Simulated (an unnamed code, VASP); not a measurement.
**One calculation of GaN, two programs**

```
Ga N
1.0
    -2.24894   -2.24894    0.00000
     2.24894   -2.24894    0.00000
     0.00000    0.00000   11.99575
Ga N
4 4
Cartesian
  0.0000 -2.2489 1.6867
  0.0000 0.0000 3.9356
  0.0000 -2.2489 6.1846
  0.0000 0.0000 8.4335
  -1.1245 -1.1245 2.8112
  1.1245 -1.1245 5.0601
  -1.1245 -1.1245 7.3090
  1.1245 -1.1245 0.5622
```

Alike in both runs: task single point; functional r2SCAN; k mesh 8 × 8 × 3; occupations gaussian, width 0.05 eV; no spin polarisation.

|  | VASP | unnamed code |
| --- | --- | --- |
| version | VASP 6.6.1 | unnamed code |
| potentials or method | VASP PAW PBE potentials, release 64 (Ga_d, N), cutoff 520 eV | scalar-relativistic, plane waves, PAW |
| valence electrons in the cell | 72 | 72 |

The unnamed code gave:

| Quantity | Value |
| --- | --- |
| gap on the k mesh at the Fermi level (eV) | 0.08 |
| least direct gap on the mesh (eV) | 0.14 |
| pressure (GPa) | -1.2 |
| traceless stress, the component that is largest in VASP (GPa) | 1.02 |
| rms of the force components (eV/Å) | 0.552 |

Q: What did VASP give for the same quantities?

A: gap on the k mesh at the Fermi level (eV): 0.08; least direct gap on the mesh (eV): 0.15; pressure (GPa): -0.5; traceless stress, the component that is largest in VASP (GPa): 1.20; rms of the force components (eV/Å): 0.555.

VASP's potentials were made for PBE, not for r2SCAN. Atom by atom the forces differ by 0.028 eV/Å (rms over components). With one functional, cell and mesh, what is left measures potentials, basis and numerics.

Time and hardware:

|  | VASP | unnamed code |
| --- | --- | --- |
| wall time | not given | 51 s |
| run on | 1 core | 2 threads |
| processor | Intel Xeon 8259CL | Intel Xeon at 2.5 GHz (Skylake/Cascade Lake) |
| launch command | `mpirun -np 1 vasp_std > vasp.out` | `dft run input.yaml --threads 2 --pin off --max-ram 5120MiB --backend cpu --events-out ev --progress --plain --runs-dir out` |

Each time is that of a single run on a shared host, so it is rough. A run may also have computed things that aren't shown. The unnamed code was a development build.
